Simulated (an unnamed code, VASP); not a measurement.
## Two plane-wave programs on SiC5

INCAR

```
SYSTEM = SiC5
ALGO = Normal
EDIFF = 1E-7
EDIFFG = -0.04
ENCUT = 1300
GGA = PE
GGA_COMPAT = .FALSE.
IBRION = 2
ISIF = 3
ISMEAR = 0
LASPH = .TRUE.
LCHARG = .FALSE.
LREAL = .FALSE.
LWAVE = .FALSE.
NELM = 120
NELMIN = 4
NSW = 90
PREC = Accurate
SIGMA = 0.1
```

The input KPOINTS:

```
k-points
0
G
  4 4 4
  0 0 0
```

Contents of POSCAR:

```
SiC5
1.0
    0.0000000000      3.5414572600      3.5414572600
    3.5414572600      0.0000000000      3.5414572600
    3.5414572600      3.5414572600      0.0000000000
Si C
1 5
Direct
    0.0000000000      0.0000000000      0.0000000000
    0.7500000000      0.7500000000      0.7500000000
    0.3750000000      0.3750000000      0.8750000000
    0.3750000000      0.8750000000      0.3750000000
    0.8750000000      0.3750000000      0.3750000000
    0.3750000000      0.3750000000      0.3750000000
```

Input for the unnamed code:

```yaml
crystal:
  lattice:
    - [0.0, 3.54145726, 3.54145726]
    - [3.54145726, 0.0, 3.54145726]
    - [3.54145726, 3.54145726, 0.0]
  atoms:
    - { symbol: Si, position: [0.0, 0.0, 0.0] }
    - { symbol: C, position: [0.75, 0.75, 0.75] }
    - { symbol: C, position: [0.375, 0.375, 0.875] }
    - { symbol: C, position: [0.375, 0.875, 0.375] }
    - { symbol: C, position: [0.875, 0.375, 0.375] }
    - { symbol: C, position: [0.375, 0.375, 0.375] }
basis:
  ecutwfc: 420
kpoints:
  mp_grid: { grid: [4, 4, 4] }
hamiltonian:
  xc: pbe
scf:
  occupations: { method: gaussian, width: 0.1 }
  lower_state_search: "off"
output:
  forces: true
  stress: true
  eigenvalues: true
relax:
  adjacent_minimum: "off"
  f_tol: 0.04
  max_steps: 70
  cell: { stress_tol: 0.4 }
```

Change from the starting cell: species swapped into the ZrNi5 type (F-43m, No. 216).

Alike in both runs: task relaxation of cell and atoms; functional PBE; k mesh 4 × 4 × 4; occupations gaussian, width 0.1 eV; no spin polarisation.

|  | VASP | unnamed code |
| --- | --- | --- |
| version | VASP 6.6.1 | unnamed code |
| potentials or method | VASP PAW PBE potentials, release 64 (Si, C_h) | scalar-relativistic, plane waves, PAW |
| plane-wave cutoff (eV) | 1300 | 420 |
| valence electrons in the cell | 24 | 24 |

The unnamed code gave:

- gap on the k mesh at the Fermi level, each at its own relaxed structure (eV): none
- relaxed volume (Å³/atom): 9.67
- relaxed length of the cell vector where the two differ most in proportion (Å): 4.346

Question: Which values does VASP return?

Answer: gap on the k mesh at the Fermi level, each at its own relaxed structure (eV): none; relaxed volume (Å³/atom): 9.53; relaxed length of the cell vector where the two differ most in proportion (Å): 4.324.

A gap of «none» marks a metal or a gap that the smearing closes.

The k mesh is coarse, so the values compare programs but aren't converged. Noted on VASP's run: the volume moved by over 15 %.

How long it took:

|  | unnamed code | VASP |
| --- | --- | --- |
| wall time | 15 s | not given |
| run on | 1 thread | 1 core |
| processor | Intel Xeon at 2.7 GHz | AMD EPYC 9R45 (Zen 5) |
| launch command | `dft run input.yaml --threads 1 --pin off --max-ram 2560MiB --backend cpu --events-out ev --progress --plain --runs-dir out` | `mpirun -np 1 vasp_std > vasp.out` |

Each run was timed once on a host shared with other jobs, which can slow it. The unnamed code's time covers its whole relaxation, of 9 steps. The unnamed code was a development build. These times show the scale of the cost.
